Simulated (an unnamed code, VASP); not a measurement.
One calculation of Ge2Se3, two programs

```xyz
5
Lattice="1.8960 1.0947 9.6898 -1.8960 1.0947 9.6898 0.0000 -2.1893 9.6898" Properties=species:S:1:pos:R:3 pbc="T T T"
Ge    0.0000    0.0000   11.4083
Ge    0.0000    0.0000   17.6610
Se    0.0000    0.0000    0.0000
Se    0.0000    0.0000    6.5771
Se    0.0000    0.0000   22.4923
```

Alike in both runs: functional PBE; k mesh 6 × 6 × 6; occupations gaussian, width 0.1 eV; no spin polarisation.

The unnamed code relaxed the structure, and its values are those at the end. VASP's run is a single point on that final structure, the one shown.

|  | VASP | unnamed code |
| --- | --- | --- |
| version | VASP 6.6.1 | unnamed code |
| potentials or method | VASP PAW PBE potentials, release 64 (Ge_d, Se) | scalar-relativistic, plane waves, PAW |
| plane-wave cutoff (eV) | 520 | 420 |
| valence electrons in the cell | 46 | 76 |

The unnamed code gave:

| Item | Value |
| --- | --- |
| gap on the k mesh at the Fermi level (eV) | none |
| pressure (GPa) | 0.1 |
| rms of the force components (eV/Å) | 0.008 |

Question: Estimate VASP's values.

Answer: gap on the k mesh at the Fermi level (eV): none; pressure (GPa): 0.2; rms of the force components (eV/Å): 0.014.

A gap of «none» marks a metal or a gap that the smearing closes. With one functional, cell and mesh, what is left measures potentials, basis and numerics. VASP's potentials hold 46 valence electrons a cell and the unnamed code's 76, so a difference there can come from the potentials and not from the codes.

Time and hardware:

|  | unnamed code | VASP |
| --- | --- | --- |
| wall time | 63 s | not given |
| run on | 1 thread | 1 core |
| processor | Intel Xeon Platinum 8488C (Sapphire Rapids) | AMD EPYC 9R45 (Zen 5) |
| launch command | `dft run input.yaml --threads 1 --pin off --max-ram 2560MiB --backend cpu --events-out ev --progress --plain --runs-dir out` | `mpirun -np 1 vasp_std > vasp.out` |

Each time is that of a single run on a host shared with other jobs, which can slow it. The unnamed code's time covers its whole relaxation, of 7 steps. The unnamed code was a development build. These times show the scale of the cost.
